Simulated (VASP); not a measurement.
# Sr2Re (P6/mmm) in VASP: further runs

Sr2Re is run at these levels: PBE; tasks: relaxation of cell and atoms.

All numbers are computed with VASP 6.6.1; they aren't measurements. Logs are shortened: lines on timing, memory, paths and dates and some standing lists are left out, and cuts for length are marked.

### Step 1. The cell of the first run

Symmetry: P6/mmm, No. 191, hexagonal system. Conventional cell: a = 4.304 Å, b = 4.304 Å, c = 4.648 Å, α = 90.00°, β = 90.00°, γ = 120.00°. Sr (site symmetry -6m2) has 3 Sr at 2.49 Å and 6 Re at 3.40 Å within 3.5 Å. Re (site symmetry 6/mmm) has 12 Sr at 3.40 Å and 8 Re at 4.30 to 4.65 Å within 4.7 Å.

### Step 2. Relaxation of cell and atoms, PBE

INCAR reads:

```
PREC = Accurate
ENCUT = 600
EDIFF = 1E-7
ISMEAR = 0
SIGMA = 0.1
LREAL = False
LASPH = True
NELM = 120
ALGO = Normal
ISIF = 3
LWAVE = False
LCHARG = False
GGA = PE
IBRION = 2
NSW = 90
EDIFFG = -0.04
GGA_COMPAT = False
NELMIN = 4
```

KPOINTS reads:

```
Automatic mesh
0
Gamma
  6 6 4
```

POSCAR reads:

```
Sr2Re
1.0
    4.3043739621      0.0000000000      0.0000000000
   -2.1521869811      3.7276971986      0.0000000000
    0.0000000000      0.0000000000      4.6475798594
Sr Re
2 1
Direct
    0.3333333333      0.6666666667      0.5000000000
    0.6666666667      0.3333333333      0.5000000000
    0.0000000000      0.0000000000      0.0000000000
```

Potentials or basis: VASP PAW PBE potentials, release 64 (Sr_sv, Re).

Launch:

```console
$ cat potpaw_PBE.64/Sr_sv/POTCAR potpaw_PBE.64/Re/POTCAR > POTCAR
$ mpirun -np 1 vasp_std > vasp.out
```

OUTCAR:

```text
PREC = Accurate
   ENCUT = 600
   EDIFF = 1E-7
   ISMEAR = 0
   LREAL = False
   LASPH = True
   NELM = 120
   ISIF = 3
   GGA = PE
   IBRION = 2
   NSW = 90
   EDIFFG = -0.04
   NELMIN = 4

 ion  position               nearest neighbor table
   1  0.333  0.667  0.500-   2 2.49   2 2.49   2 2.49   3 3.40   3 3.40   3 3.40   3 3.40   3 3.40
                             3 3.40   2 4.97   2 4.97   2 4.97
   2  0.667  0.333  0.500-   1 2.49   1 2.49   1 2.49   3 3.40   3 3.40   3 3.40   3 3.40   3 3.40
                             3 3.40   1 4.97   1 4.97   1 4.97
   3  0.000  0.000  0.000-   1 3.40   2 3.40   1 3.40   2 3.40   2 3.40   2 3.40   1 3.40   1 3.40
                             2 3.40   2 3.40   1 3.40   1 3.40

 -----------------------------------------------------------------------------
|                                                                             |
|           W    W    AA    RRRRR   N    N  II  N    N   GGGG   !!!           |
|           W    W   A  A   R    R  NN   N  II  NN   N  G    G  !!!           |
|           W    W  A    A  R    R  N N  N  II  N N  N  G       !!!           |
|           W WW W  AAAAAA  RRRRR   N  N N  II  N  N N  G  GGG   !            |
|           WW  WW  A    A  R   R   N   NN  II  N   NN  G    G                |
|           W    W  A    A  R    R  N    N  II  N    N   GGGG   !!!           |
|                                                                             |
|     The distance between some ions is very small. Please check the          |
|     nearest-neighbor list in the OUTCAR file.                               |
|     I HOPE YOU KNOW WHAT YOU ARE DOING!                                     |
|                                                                             |
 -----------------------------------------------------------------------------

  LATTYP: Found a hexagonal cell.
 ALAT       =     4.3043739621
 C/A-ratio  =     1.0797342193

  Lattice vectors:

 A1 = (   4.3043739621,   0.0000000000,   0.0000000000)
 A2 = (  -2.1521869811,   3.7276971986,   0.0000000000)
 A3 = (   0.0000000000,   0.0000000000,   4.6475798594)

Analysis of symmetry for initial positions (statically):
=====================================================================
 Subroutine PRICEL returns:
 Original cell was already a primitive cell.

 Routine SETGRP: Setting up the symmetry group for a
 hexagonal supercell.

 Subroutine GETGRP returns: Found 24 space group operations
 (whereof 24 operations were pure point group operations)
 out of a pool of 24 trial point group operations.

The static configuration has the point symmetry D_6h.

Analysis of symmetry for dynamics (positions and initial velocities):
=====================================================================
 Subroutine PRICEL returns:
 Original cell was already a primitive cell.

 Routine SETGRP: Setting up the symmetry group for a
 hexagonal supercell.

 Subroutine GETGRP returns: Found 24 space group operations
 (whereof 24 operations were pure point group operations)
 out of a pool of 24 trial point group operations.

The dynamic configuration has the point symmetry D_6h.

 Subroutine INISYM returns: Found 24 space group operations
 (whereof 24 operations are pure point group operations),
 and found     1 'primitive' translations

----------------------------------------------------------------------------------------

                                     Primitive cell

  volume of cell :      74.5723

  direct lattice vectors                    reciprocal lattice vectors
     4.304373962  0.000000000  0.000000000     0.232321822  0.134131066  0.000000000
    -2.152186981  3.727697199  0.000000000     0.000000000  0.268262133  0.000000000
     0.000000000  0.000000000  4.647579859     0.000000000  0.000000000  0.215165749

  length of vectors
     4.304373962  4.304373962  4.647579859     0.268262133  0.268262133  0.215165749

  position of ions in fractional coordinates (direct lattice)
     0.333333333  0.666666667  0.500000000
     0.666666667  0.333333333  0.500000000
     0.000000000  0.000000000  0.000000000

  ion indices of the primitive-cell ions
   primitive index   ion index
                 1           1
                 2           2
                 3           3

----------------------------------------------------------------------------------------

 KPOINTS: Automatic mesh

Automatic generation of k-mesh.
 Grid dimensions read from file:
 generate k-points for:    6    6    4

 Generating k-lattice:

  Cartesian coordinates                     Fractional coordinates (reciprocal lattice)
     0.038720304  0.022355178  0.000000000     0.166666667  0.000000000  0.000000000
     0.000000000  0.044710355  0.000000000     0.000000000  0.166666667  0.000000000
     0.000000000  0.000000000  0.053791437     0.000000000  0.000000000  0.250000000

  Length of vectors
     0.044710355  0.044710355  0.053791437

  Shift w.r.t. Gamma in fractional coordinates (k-lattice)
     0.000000000  0.000000000  0.000000000

 Subroutine IBZKPT returns following result:
 ===========================================

 Found     21 irreducible k-points:

 Following reciprocal coordinates:
            Coordinates               Weight
  0.000000  0.000000  0.000000      1.000000
  0.166667 -0.000000  0.000000      6.000000
  0.333333 -0.000000  0.000000      6.000000
  0.500000  0.000000  0.000000      3.000000
  0.166667  0.166667  0.000000      6.000000
  0.333333  0.166667  0.000000     12.000000
[... 13 lines left out ...]
  0.333333  0.166667  0.500000     12.000000
  0.333333  0.333333  0.500000      2.000000
   k-points           NKPTS =     21   k-points in BZ     NKDIM =     21   number of bands    NBANDS=     17
   number of dos      NEDOS =    301   number of ions     NIONS =      3
   total plane-waves  NPLWV =  51840
   dimension x,y,z NGX =    36 NGY =   36 NGZ =   40
   dimension x,y,z NGXF=    72 NGYF=   72 NGZF=   80
   ions per type =               2   1
   NGX,Y,Z   is equivalent  to a cutoff of  13.90, 13.90, 14.31 a.u.
   NGXF,Y,Z  is equivalent  to a cutoff of  27.81, 27.81, 28.62 a.u.
 SYSTEM =  unknown system
   PREC   = accura    normal or accurate (medium, high low for compatibility)
   ISTART =      0    job   : 0-new  1-cont  2-samecut
   ICHARG =      2    charge: 1-file 2-atom 10-const
   ISPIN  =      1    spin polarized calculation?
   LNONCOLLINEAR =      F non collinear calculations
   LSORBIT =      F    spin-orbit coupling
   LASPH  =      T    aspherical Exc in radial PAW
   ENCUT  =  600.0 eV  44.10 Ry    6.64 a.u.   8.60  8.60  9.28*2*pi/ulx,y,z
   NELM   =    120;   NELMIN=  4; NELMDL= -5     # of ELM steps
   EDIFF  = 0.1E-06   stopping-criterion for ELM
   LREAL  =      F    real-space projection
   EDIFFG = -.4E-01   stopping-criterion for IOM
   NSW    =     90    number of steps for IOM
   IBRION =      2    ionic relax: 0-MD 1-quasi-New 2-CG
   NFREE  =      1    steps in history (QN), initial steepest desc. (CG)
   ISIF   =      3    stress and relaxation
   ISYM   =      2    0-nonsym 1-usesym 2-fastsym
   POTIM  = 0.5000    time-step for ionic-motion
   TEBEG  =    0.0;   TEEND  =   0.0 temperature during run
   PSTRESS=    0.0 pullay stress
   NELECT =      27.0000    total number of electrons
   NUPDOWN=      -1.0000    fix difference up-down
   EMIN   =  10.00;   EMAX   =-10.00  energy-range for DOS
   EFERMI =   0.00;   METHOD = LEGACY
   ISMEAR =     0;   SIGMA  =   0.10  broadening in eV -4-tet -1-fermi 0-gaus
   EFERMI_NEDOS =   21; number of points for ismear=-14 and -15
   IALGO  =     38    algorithm
   IMIX   =      4    mixing-type and parameters
     AMIX     =   0.40;   BMIX     =  1.00
     AMIX_MAG =   1.60;   BMIX_MAG =  1.00
  volume/ion in A,a.u.               =      24.86       167.75
  Fermi-wavevector in a.u.,A,eV,Ry     =   1.166819  2.204969 18.523886  1.361467
  Thomas-Fermi vector in A             =   2.303327
   LORBIT       =      0    0 simple, 1 ext, 2 COOP (PROOUT), +10 PAW based schemes
   GGA     = PE    functional components
   LHFCALC =     F    Hartree Fock is set to
   AEXX    =    0.0000 exact exchange contribution
   IVDW    =     0    specifies the selected vdW correction
   LEPSILON=     F    determine dielectric tensor
   LRPA    =     F    only Hartree local field effects (RPA)
 conjugate gradient relaxation of ions
 non-spin polarized calculation
 Gauss-broadening in eV      SIGMA  =   0.10
  energy-cutoff  :      600.00
  volume of cell :       74.57
 maximum number of plane-waves:      2545
 NGX is ok and might be reduce to    36

--------------------------------------- Ionic step        1  -------------------------------------------

 number of electron      27.0000000 magnetization

 Free energy of the ion-electron system (eV)
  ---------------------------------------------------
  ext. energy  EPLUGINS =         0.00000000
  ---------------------------------------------------
  free energy    TOTEN  =        -7.38099621 eV

  energy without entropy =       -7.35743802  energy(sigma->0) =       -7.36921712

------------------------ aborting loop because EDIFF is reached ----------------------------------------

  FORCE on cell =-STRESS in cart. coord.  units (eV):
  Direction    XX          YY          ZZ          XY          YZ          ZX
  --------------------------------------------------------------------------------------
  -------------------------------------------------------------------------------------
  Total       12.1921358     12.1921358     -7.2248247     -0.0000000     -0.0000000      0.0000000
  in kB      261.9466741    261.9466741   -155.2245515     -0.0000000     -0.0000000      0.0000000
  external PRESSURE =     122.8895989 kB  Pullay stress =       0.0000000 kB
[... 1135 lines left out ...]
  energy  without entropy=      -12.3841540752  energy(sigma->0) =      -12.38730993

--------------------------------------- Ionic step        9  -------------------------------------------

 number of electron      27.0000000 magnetization

 Free energy of the ion-electron system (eV)
  ---------------------------------------------------
  ext. energy  EPLUGINS =         0.00000000
  ---------------------------------------------------
  free energy    TOTEN  =       -12.40118398 eV

  energy without entropy =      -12.39580608  energy(sigma->0) =      -12.39849503

 E-fermi :   4.0349     XC(G=0): -10.3032

 val. band max:        3.9409519853   @ k =   0.3333   0.3333   0.5000
 cond. band min:       4.0543443356   @ k =   0.3333   0.3333   0.0000
 fundamental gap:      0.1133923503
 Fermi energy:         4.0348587337

 k-point     1 :       0.0000    0.0000    0.0000
  band No.  band energies     occupation
      1     -31.7206      2.00000
      2     -31.4678      2.00000
      3     -14.1202      2.00000
      4     -14.1202      2.00000
      5     -13.1745      2.00000
      6     -13.1745      2.00000
[... 439 lines left out ...]
  FREE ENERGIE OF THE ION-ELECTRON SYSTEM (eV)
  ---------------------------------------------------
  free  energy   TOTEN  =       -12.4011839843 eV

  energy  without entropy=      -12.3958060771  energy(sigma->0) =      -12.39849503

 reached required accuracy - stopping structural energy minimisation
```

It took 6.5 min on 1 thread of Intel Xeon (Emerald Rapids), shared host; peak memory 0.25 GiB.

What came out:

- Free energy: -12.4012 eV
- Relaxed volume: 25.59 Å³/atom
- Relaxed cell: a = 5.495 Å, b = 5.495 Å, c = 2.936 Å, α = 90.00°, β = 90.00°, γ = 120.00°
- Space group after relaxing (to 0.1 Å): P6/mmm (No. 191)
- Energy gained by relaxing: 1673.4 meV/atom
- Ionic steps: 9
- Pressure after relaxing: 0.0 GPa
- Band gap on the k mesh: zero (an odd number of electrons rules out a gap without spin polarisation)

The path:
```
step  energy change (eV)  largest force (eV/Å)  pressure (GPa)  volume (Å³)
   1              0.0000                0.0000           12.29        74.57
   2             -3.0144                0.0000           -3.34        94.29
   3             -3.3954                0.0000           -5.26        99.95
   4             -3.7028                0.0000           -8.00       110.11
   5             -3.6364                0.0000           -6.75       105.01
   6             -4.8472                0.0000           -4.92        86.92
   7             -4.9066                0.0000           -3.73        83.59
   8             -5.0095                0.0000            1.44        74.89
   9             -5.0202                0.0000            0.04        76.78
```

Final structure:
```yaml
crystal:
  lattice:
    - [5.49484, 0.00000, 0.00000]
    - [-2.74742, 4.75867, 0.00000]
    - [0.00000, 0.00000, 2.93645]
  atoms:
    - { symbol: Sr, position: [0.33333, 0.66667, 0.50000] }
    - { symbol: Sr, position: [0.66667, 0.33333, 0.50000] }
    - { symbol: Re, position: [0.00000, 0.00000, 0.00000] }
```

Levels at points of the mesh, in eV from the Fermi level:
| k point | band 9 | band 10 | band 11 | band 12 | band 13 | band 14 | band 15 | band 16 | band 17 |
| --- | --- | --- | --- | --- | --- | --- | --- | --- | --- |
| (0.00, 0.00, 0.00) | -5.15 | -2.13 | -0.59 | -0.59 | 0.26 | 0.26 | 1.08 | 1.62 | 1.62 |
| (0.50, 0.00, 0.00) | -4.08 | -1.88 | -1.79 | -1.30 | -0.69 | 0.76 | 1.37 | 1.57 | 1.65 |
| (0.00, 0.00, 0.50) | -1.71 | -1.71 | -1.67 | -1.67 | -1.01 | -0.23 | 1.80 | 1.80 | 2.53 |
| (0.50, 0.00, 0.50) | -2.28 | -1.85 | -1.54 | -0.98 | -0.18 | 0.10 | 0.87 | 1.11 | 3.29 |

Caveat: a cell axis changed by over 15 % at a fixed basis, so the end point is rough; spin-orbit coupling is left out, which moves the levels of the heavy elements.

(Part 1 of 2 ends here.)

The gap in the log of VASP goes by the Fermi energy; the results here count the filled bands.